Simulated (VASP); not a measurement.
Wanted: the native input for a VASP 6.6.1 run.

```
Task                   : single point
Functional             : PBE
Potentials or basis    : VASP PAW PBE potentials, release 64 (Cu, I)
Cutoff                 : 600 eV
k mesh                 : 8 × 8 × 8
Occupations            : gaussian, width 0.02 eV
Spin                   : no spin polarisation
Dipole correction      : no
Further INCAR settings : ALGO = Normal; EDIFF = 1e-06; NBANDS = 16
```

The structure of CuI lies in POSCAR:

```
CuI
1.0
    0.0000000000      3.0265000000      3.0265000000
    3.0265000000      0.0000000000      3.0265000000
    3.0265000000      3.0265000000      0.0000000000
Cu I
1 1
Direct
    0.2500000000      0.2500000000      0.2500000000
    0.0000000000      0.0000000000      0.0000000000
```

One way to write it, as run:

INCAR

```
PREC     = Accurate       # precision mode
ENCUT    = 600            # plane-wave cutoff, eV
EDIFF    = 1E-6           # SCF threshold, eV
ISMEAR   = 0              # smearing method
SIGMA    = 0.02           # smearing width, eV
LREAL    = False          # projectors in reciprocal space
LASPH    = True           # aspherical terms in the spheres
NELM     = 120            # most SCF steps
ALGO     = Normal         # electronic algorithm
ISIF     = 2              # what is computed and relaxed
LWAVE    = False          # write WAVECAR
LCHARG   = False          # write CHGCAR
GGA      = PE             # functional
NBANDS   = 16             # bands
GGA_COMPAT= False
```

KPOINTS

```
regular mesh
0
Gamma
  8 8 8
```

Potentials or basis: VASP PAW PBE potentials, release 64 (Cu, I).

The run is started by

```console
$ cat potpaw_PBE.64/Cu/POTCAR potpaw_PBE.64/I/POTCAR > POTCAR
$ mpirun -np 1 vasp_std > vasp.out
```

Results of the run:

```
Pressure               : 0.5 GPa
Band gap on the k mesh : 1.16 eV
```

Caveat: spin-orbit coupling is left out, which moves the levels of the heavy elements.

Wall time 23 s on 1 thread of Intel(R) Xeon(R) Processor (Emerald Rapids), on a shared host, peak memory 0.22 GiB.
